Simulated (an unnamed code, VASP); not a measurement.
**Ba: VASP beside the unnamed code**

```xyz
1
Lattice="-2.3789 2.3789 2.3789 2.3789 -2.3789 2.3789 2.3789 2.3789 -2.3789" Properties=species:S:1:pos:R:3 pbc="T T T"
Ba    0.0000    0.0000    0.0000
```

Alike in both runs: task single point; functional LDA; k mesh 6 × 6 × 6; occupations fermi-dirac, width 0.1 eV; no spin polarisation.

```csv
,VASP,unnamed code
version,VASP 6.6.1,unnamed code
potentials or method,"VASP PAW LDA potentials, release 64 (Ba_sv), cutoff 520 eV","plane waves (420 eV) with PAW, scalar-relativistic"
valence electrons in the cell,10,10
```

|  | VASP | unnamed code | unnamed code less VASP |
| --- | --- | --- | --- |
| pressure (GPa) | 0.2 | 0.1 | -0.10 |

LDA's correlation is that of Perdew and Zunger in VASP and of Perdew and Wang (1992) in the unnamed code.

Spin-orbit coupling is off throughout.

Cost of the runs:

- unnamed code: 0.6 s of wall time on 2 threads of an Arm Neoverse V1, started by `dft run input.yaml --threads 2 --pin off --max-ram 5120MiB --backend cpu --events-out ev --progress --plain --runs-dir out`.

Each time is that of a single run on a host shared with other jobs, which can slow it. A run may also have computed things that aren't shown. The unnamed code was a development build.
